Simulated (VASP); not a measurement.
# GaAs (F-43m) in VASP: single point with PBE+D3(BJ)

Aim: the single point of GaAs with PBE+D3(BJ).

All numbers are computed with VASP 6.6.1; they aren't measurements. Logs are shortened: lines on timing, memory, paths and dates and some standing lists are left out, and cuts for length are marked.

## 1. The cell of the first run

Symmetry: F-43m, No. 216, cubic system. The conventional cell has a = 5.750 Å, b = 5.750 Å, c = 5.750 Å, α = 90.00°, β = 90.00°, γ = 90.00°. Within 3.3 Å of Ga (site symmetry -43m) lie 4 As at 2.49 Å. As (site symmetry -43m) has 4 Ga at 2.49 Å within 3.3 Å.

## 2. Single point, PBE+D3(BJ)

The input, INCAR:

```
SYSTEM = GaAs
PREC = Accurate
ENCUT = 500
EDIFF = 1E-6
ISMEAR = 0
SIGMA = 0.1
LREAL = .False.
LASPH = .True.
NELM = 120
ALGO = Normal
ISIF = 2
LWAVE = .False.
LCHARG = .False.
GGA = PE
IVDW = 12
NBANDS = 16
GGA_COMPAT = .False.
```

The input, KPOINTS:

```
Automatic mesh
0
Gamma
  6 6 6
  0 0 0
```

The input, POSCAR:

```
GaAs
1.0
    0.0000000000      2.8750910800      2.8750910800
    2.8750910800      0.0000000000      2.8750910800
    2.8750910800      2.8750910800      0.0000000000
Ga As
1 1
Direct
    0.0000000000      0.0000000000      0.0000000000
    0.2500000000      0.2500000000      0.2500000000
```

Potentials or basis: VASP PAW PBE potentials, release 64 (Ga_d, As).

On the command line:

```bash
$ cat potpaw_PBE.64/Ga_d/POTCAR potpaw_PBE.64/As/POTCAR > POTCAR
$ mpirun -np 1 vasp_std > vasp.out
```

OUTCAR:

```text
SYSTEM = GaAs
   PREC = Accurate
   ENCUT = 500
   EDIFF = 1E-6
   ISMEAR = 0
   LREAL = .False.
   LASPH = .True.
   NELM = 120
   ISIF = 2
   GGA = PE
   IVDW = 12
 IVDW          = 12

 ion  position               nearest neighbor table
   1  0.000  0.000  0.000-   2 2.49   2 2.49   2 2.49   2 2.49
   2  0.250  0.250  0.250-   1 2.49   1 2.49   1 2.49   1 2.49

  LATTYP: Found a face centered cubic cell.
 ALAT       =     5.7501821600

  Lattice vectors:

 A1 = (   0.0000000000,   2.8750910800,   2.8750910800)
 A2 = (   2.8750910800,   0.0000000000,   2.8750910800)
 A3 = (   2.8750910800,   2.8750910800,   0.0000000000)

Analysis of symmetry for initial positions (statically):
=====================================================================
 Subroutine PRICEL returns:
 Original cell was already a primitive cell.

 Routine SETGRP: Setting up the symmetry group for a
 face centered cubic supercell.

 Subroutine GETGRP returns: Found 24 space group operations
 (whereof 24 operations were pure point group operations)
 out of a pool of 48 trial point group operations.

The static configuration has the point symmetry T_d .

Analysis of symmetry for dynamics (positions and initial velocities):
=====================================================================
 Subroutine PRICEL returns:
 Original cell was already a primitive cell.

 Routine SETGRP: Setting up the symmetry group for a
 face centered cubic supercell.

 Subroutine GETGRP returns: Found 24 space group operations
 (whereof 24 operations were pure point group operations)
 out of a pool of 48 trial point group operations.

The dynamic configuration has the point symmetry T_d .

 Subroutine INISYM returns: Found 24 space group operations
 (whereof 24 operations are pure point group operations),
 and found     1 'primitive' translations

----------------------------------------------------------------------------------------

                                     Primitive cell

  volume of cell :      47.5319

  direct lattice vectors                    reciprocal lattice vectors
     0.000000000  2.875091080  2.875091080    -0.173907534  0.173907534  0.173907534
     2.875091080  0.000000000  2.875091080     0.173907534 -0.173907534  0.173907534
     2.875091080  2.875091080  0.000000000     0.173907534  0.173907534 -0.173907534

  length of vectors
     4.065992798  4.065992798  4.065992798     0.301216685  0.301216685  0.301216685

  position of ions in fractional coordinates (direct lattice)
     0.000000000  0.000000000  0.000000000
     0.250000000  0.250000000  0.250000000

  ion indices of the primitive-cell ions
   primitive index   ion index
                 1           1
                 2           2

----------------------------------------------------------------------------------------

 KPOINTS: Automatic mesh

Automatic generation of k-mesh.
 Grid dimensions read from file:
 generate k-points for:    6    6    6

 Generating k-lattice:

  Cartesian coordinates                     Fractional coordinates (reciprocal lattice)
    -0.028984589  0.028984589  0.028984589     0.166666667  0.000000000  0.000000000
     0.028984589 -0.028984589  0.028984589     0.000000000  0.166666667  0.000000000
     0.028984589  0.028984589 -0.028984589     0.000000000  0.000000000  0.166666667

  Length of vectors
     0.050202781  0.050202781  0.050202781

  Shift w.r.t. Gamma in fractional coordinates (k-lattice)
     0.000000000  0.000000000  0.000000000

 Subroutine IBZKPT returns following result:
 ===========================================

 Found     16 irreducible k-points:

 Following reciprocal coordinates:
            Coordinates               Weight
  0.000000  0.000000  0.000000      1.000000
  0.166667  0.000000  0.000000      8.000000
  0.333333  0.000000  0.000000      8.000000
  0.500000  0.000000  0.000000      4.000000
  0.166667  0.166667  0.000000      6.000000
  0.333333  0.166667  0.000000     24.000000
[... 8 lines left out ...]
 -0.333333  0.333333  0.166667     24.000000
 -0.333333  0.500000  0.166667     12.000000
   k-points           NKPTS =     16   k-points in BZ     NKDIM =     16   number of bands    NBANDS=     16
   number of dos      NEDOS =    301   number of ions     NIONS =      2
   total plane-waves  NPLWV =  27000
   dimension x,y,z NGX =    30 NGY =   30 NGZ =   30
   dimension x,y,z NGXF=    60 NGYF=   60 NGZF=   60
   ions per type =               1   1
   NGX,Y,Z   is equivalent  to a cutoff of  12.27, 12.27, 12.27 a.u.
   NGXF,Y,Z  is equivalent  to a cutoff of  24.53, 24.53, 24.53 a.u.
 SYSTEM =  GaAs
   PREC   = accura    normal or accurate (medium, high low for compatibility)
   ISTART =      0    job   : 0-new  1-cont  2-samecut
   ICHARG =      2    charge: 1-file 2-atom 10-const
   ISPIN  =      1    spin polarized calculation?
   LNONCOLLINEAR =      F non collinear calculations
   LSORBIT =      F    spin-orbit coupling
   LASPH  =      T    aspherical Exc in radial PAW
   ENCUT  =  500.0 eV  36.75 Ry    6.06 a.u.   7.41  7.41  7.41*2*pi/ulx,y,z
   NELM   =    120;   NELMIN=  2; NELMDL= -5     # of ELM steps
   EDIFF  = 0.1E-05   stopping-criterion for ELM
   LREAL  =      F    real-space projection
   EDIFFG = 0.1E-04   stopping-criterion for IOM
   NSW    =      0    number of steps for IOM
   IBRION =     -1    ionic relax: 0-MD 1-quasi-New 2-CG
   NFREE  =      0    steps in history (QN), initial steepest desc. (CG)
   ISIF   =      2    stress and relaxation
   ISYM   =      2    0-nonsym 1-usesym 2-fastsym
   POTIM  = 0.5000    time-step for ionic-motion
   TEBEG  =    0.0;   TEEND  =   0.0 temperature during run
   PSTRESS=    0.0 pullay stress
   NELECT =      18.0000    total number of electrons
   NUPDOWN=      -1.0000    fix difference up-down
   EMIN   =  10.00;   EMAX   =-10.00  energy-range for DOS
   EFERMI =   0.00;   METHOD = LEGACY
   ISMEAR =     0;   SIGMA  =   0.10  broadening in eV -4-tet -1-fermi 0-gaus
   EFERMI_NEDOS =   21; number of points for ismear=-14 and -15
   IALGO  =     38    algorithm
   IMIX   =      4    mixing-type and parameters
     AMIX     =   0.40;   BMIX     =  1.00
     AMIX_MAG =   1.60;   BMIX_MAG =  1.00
  volume/ion in A,a.u.               =      23.77       160.38
  Fermi-wavevector in a.u.,A,eV,Ry     =   1.184415  2.238221 19.086796  1.402840
  Thomas-Fermi vector in A             =   2.320630
   LORBIT       =      0    0 simple, 1 ext, 2 COOP (PROOUT), +10 PAW based schemes
   GGA     = PE    functional components
   LHFCALC =     F    Hartree Fock is set to
   AEXX    =    0.0000 exact exchange contribution
   IVDW    =    12    specifies the selected vdW correction
   LEPSILON=     F    determine dielectric tensor
   LRPA    =     F    only Hartree local field effects (RPA)
 non-spin polarized calculation
 Gauss-broadening in eV      SIGMA  =   0.10
  energy-cutoff  :      500.00
  volume of cell :       47.53
 maximum number of plane-waves:      1243
 NGX is ok and might be reduce to    30

 number of electron      17.9999988 magnetization

 Free energy of the ion-electron system (eV)
  ---------------------------------------------------
  ext. energy  EPLUGINS =         0.00000000
  ---------------------------------------------------
  free energy    TOTEN  =        -8.25103350 eV

  energy without entropy =       -8.25051218  energy(sigma->0) =       -8.25077284

 E-fermi :   3.5729     XC(G=0):  -9.3570

 val. band max:        3.4764953342   @ k =   0.0000   0.0000   0.0000
 cond. band min:       3.6185924749   @ k =   0.0000   0.0000   0.0000
 fundamental gap:      0.1420971406
 Fermi energy:         3.5729062304

 k-point     1 :       0.0000    0.0000    0.0000
  band No.  band energies     occupation
      1     -11.2583      2.00000
      2     -11.2583      2.00000
      3     -11.2583      2.00000
      4     -11.1910      2.00000
      5     -11.1910      2.00000
      6      -8.8967      2.00000
[... 8 lines left out ...]
     15      13.4683      0.00000
     16      13.4683      0.00000

 k-point     2 :       0.1667    0.0000    0.0000
  band No.  band energies     occupation
      1     -11.2757      2.00000
      2     -11.2533      2.00000
      3     -11.2533      2.00000
      4     -11.1911      2.00000
      5     -11.1911      2.00000
      6      -8.5999      2.00000
[... 8 lines left out ...]
     15      12.4481      0.00000
     16      12.4481      0.00000

 k-point     3 :       0.3333    0.0000    0.0000
  band No.  band energies     occupation
      1     -11.3074      2.00000
      2     -11.2450      2.00000
      3     -11.2450      2.00000
      4     -11.1896      2.00000
      5     -11.1896      2.00000
      6      -7.8384      2.00000
[... 8 lines left out ...]
     15      13.0160      0.00000
     16      13.0160      0.00000

 k-point     4 :       0.5000    0.0000    0.0000
  band No.  band energies     occupation
      1     -11.3220      2.00000
      2     -11.2420      2.00000
      3     -11.2420      2.00000
      4     -11.1878      2.00000
      5     -11.1878      2.00000
      6      -7.2835      2.00000
[... 8 lines left out ...]
     15      15.0926      0.00000
     16      15.0926      0.00000
[... 172 lines left out ...]
 k-point    14 :       0.5000    0.3333    0.1667
  band No.  band energies     occupation
      1     -11.3279      2.00000
      2     -11.2356      2.00000
      3     -11.2298      2.00000
      4     -11.1993      2.00000
      5     -11.1859      2.00000
      6      -7.2302      2.00000
[... 8 lines left out ...]
     15      14.3217      0.00000
     16      16.2222      0.00000

 k-point    15 :      -0.3333    0.3333    0.1667
  band No.  band energies     occupation
      1     -11.3343      2.00000
      2     -11.2351      2.00000
      3     -11.2256      2.00000
      4     -11.1974      2.00000
      5     -11.1878      2.00000
      6      -6.7811      2.00000
[... 8 lines left out ...]
     15      15.3299      0.00000
     16      15.8448      0.00000

 k-point    16 :      -0.3333    0.5000    0.1667
  band No.  band energies     occupation
      1     -11.3422      2.00000
      2     -11.2285      2.00000
      3     -11.2202      2.00000
      4     -11.2032      2.00000
      5     -11.1849      2.00000
      6      -6.5725      2.00000
[... 8 lines left out ...]
     15      15.3439      0.00000
     16      16.4835      0.00000

------------------------ aborting loop because EDIFF is reached ----------------------------------------

 Edisp (eV)   -0.61495

 E8    (eV) :    -0.2742

  FORCE on cell =-STRESS in cart. coord.  units (eV):
  Direction    XX          YY          ZZ          XY          YZ          ZX
  --------------------------------------------------------------------------------------
  -------------------------------------------------------------------------------------
  Total      -0.67029    -0.67029    -0.67029     0.00000     0.00000     0.00000
  in kB     -22.59385   -22.59385   -22.59385     0.00000     0.00000     0.00000
  external pressure =      -22.59 kB  Pullay stress =        0.00 kB

 VOLUME and BASIS-vectors are now :
 -----------------------------------------------------------------------------
  energy-cutoff  :      500.00
  volume of cell :       47.53
      direct lattice vectors                 reciprocal lattice vectors
     0.000000000  2.875091080  2.875091080    -0.173907534  0.173907534  0.173907534
     2.875091080  0.000000000  2.875091080     0.173907534 -0.173907534  0.173907534
     2.875091080  2.875091080  0.000000000     0.173907534  0.173907534 -0.173907534

 POSITION                                       TOTAL-FORCE (eV/Angst)
 -----------------------------------------------------------------------------------
      0.00000      0.00000      0.00000         0.000000      0.000000      0.000000
      1.43755      1.43755      1.43755        -0.000000     -0.000000     -0.000000
 -----------------------------------------------------------------------------------
    total drift:                                0.000000      0.000000      0.000000

  FREE ENERGIE OF THE ION-ELECTRON SYSTEM (eV)
  ---------------------------------------------------
  free  energy   TOTEN  =        -8.8659795225 eV

  energy  without entropy=       -8.8654582058  energy(sigma->0) =       -8.86571886
```

It took 15 s on 1 thread of Intel Xeon 8481C, shared host; peak memory 0.18 GiB.

What came out:

```yaml
Free_energy: -8.8660 eV
Pressure: -2.3 GPa
Band_gap_on_the_k_mesh: 0.14 eV
Dispersion_energy_per_atom: -0.307 eV
```

Levels at points of the mesh, in eV from the valence-band top:
```csv
k point,band 6,band 7,band 8,band 9,band 10,band 11,band 12,band 13
"(0.00, 0.00, 0.00)",-12.37,0.00,0.00,0.00,0.14,3.71,3.71,3.71
"(0.50, 0.00, 0.00)",-10.76,-6.38,-1.07,-1.07,0.86,4.61,4.61,7.69
"(0.50, 0.50, 0.00)",-10.08,-6.59,-2.51,-2.51,1.55,1.67,9.76,9.76
```

Caveat: semilocal functionals underestimate gaps, and a narrow one can read as zero.
